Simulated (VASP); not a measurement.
# Rb3Cd: relaxation of cell and atoms with LDA

Crystal: Rb3Cd.

```
CELL_PARAMETERS angstrom
0.00000 5.00101 5.00101
5.00101 0.00000 5.00101
5.00101 5.00101 0.00000
ATOMIC_POSITIONS crystal
Rb 0.25000 0.25000 0.25000
Rb 0.75000 0.75000 0.75000
Rb 0.50000 0.50000 0.50000
Cd 0.00000 0.00000 0.00000
```

| Property | Result |
| --- | --- |
| Program | VASP 6.6.1 |
| Task | relaxation of cell and atoms |
| Functional | LDA |
| Potentials or basis | VASP PAW LDA potentials, release 64 (Rb_sv, Cd) |
| Cutoff | 500 eV |
| k mesh | 5 × 5 × 5 |
| Occupations | fermi-dirac, width 0.05 eV |
| Spin | no spin polarisation |
| Dipole correction | no |
| Further INCAR settings | ALGO = Normal; EDIFF = 1e-07; IBRION = 2; EDIFFG = -0.03; NSW = 50; ISIF = 3 |

| Item | Value |
| --- | --- |
| Relaxed volume | 50.47 Å³/atom |
| Relaxed cell | a = 6.585 Å, b = 6.585 Å, c = 6.585 Å, α = 60.00°, β = 60.00°, γ = 60.00° |
| Space group after relaxing (to 0.1 Å) | Fm-3m (No. 225) |
| Energy gained by relaxing | 40.7 meV/atom |
| Ionic steps | 5 |
| Pressure after relaxing | -0.1 GPa |
| Band gap on the k mesh | zero (an odd number of electrons rules out a gap without spin polarisation) |

The path:
```tsv
step	energy change (eV)	largest force (eV/Å)	pressure (GPa)	volume (Å³)
1	0.0000	0.0000	-0.83	250.15
2	-0.0568	0.0000	-0.73	238.58
3	-0.1476	0.0000	-0.35	212.69
4	-0.0293	0.0000	1.56	166.67
5	-0.1627	0.0000	-0.09	201.86
```

Final structure:
```yaml
crystal:
  lattice:
    - [0.00000, 4.65596, 4.65596]
    - [4.65596, 0.00000, 4.65596]
    - [4.65596, 4.65596, 0.00000]
  atoms:
    - { symbol: Rb, position: [0.25000, 0.25000, 0.25000] }
    - { symbol: Rb, position: [0.75000, 0.75000, 0.75000] }
    - { symbol: Rb, position: [0.50000, 0.50000, 0.50000] }
    - { symbol: Cd, position: [0.00000, 0.00000, 0.00000] }
```

Levels at points of the mesh, in eV from the Fermi level:
```tsv
k point	band 15	band 16	band 17	band 18	band 19	band 20	band 21	band 22	band 23
(0.00, 0.00, 0.00)	-8.69	-8.69	-8.69	-4.11	0.51	0.51	0.51	0.60	1.38
```

Wall time 6.5 min on 1 thread of Intel Xeon 8481C, with other jobs on the host, peak memory 0.34 GiB.

Caveat: the volume moved by over 15 % at a fixed basis, so the end points are rough.
